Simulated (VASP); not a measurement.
A run of VASP 6.6.1 is set up as follows.

INCAR

```
SYSTEM = TaC
PREC = Accurate ; ENCUT = 600
EDIFF = 1E-6 ; ISMEAR = -1
SIGMA = 0.05 ; LREAL = .False.
LASPH = .True. ; NELM = 120
ALGO = Normal ; ISIF = 2
LWAVE = .False. ; LCHARG = .True.
GGA = RE ; IVDW = 13
LELF = .True. ; LVHAR = .True.
NBANDS = 14 ; GGA_COMPAT = .False.
```

KPOINTS

```
Automatic mesh
0
Gamma
  10 10 10
  0 0 0
```

The input POSCAR:

```
TaC
1.0
    0.0000000000      2.2266003238      2.2266003238
    2.2266003238      0.0000000000      2.2266003238
    2.2266003238      2.2266003238      0.0000000000
Ta C
1 1
Direct
    0.0000000000      0.0000000000      0.0000000000
    0.5000000000      0.5000000000      0.5000000000
```

Potentials or basis: VASP PAW PBE potentials, release 64 (Ta_pv, C).

Command:

```console
$ cat potpaw_PBE.64/Ta_pv/POTCAR potpaw_PBE.64/C/POTCAR > POTCAR
$ mpirun -np 1 vasp_std > vasp.out
```

Q: Estimate the band gap on the k mesh.

A: Zero (an odd number of electrons rules out a gap without spin polarisation).

Q: Predict the pressure.

A: 0.6 GPa.

Q: Predict the dispersion energy per atom.

A: -0.501 eV.

Caveat: the PAW data sets were made with another functional, which shifts forces and pressure a little; spin-orbit coupling is left out, which moves the levels of the heavy elements; an odd number of electrons without spin polarisation forces a metal; a magnetic or distorted state may lie lower.

Run time: the revPBE+D4 single point behind this (2 atoms in its input) took 36 s of wall time on one MPI rank of Intel Xeon 8259CL. The host was shared with other jobs.
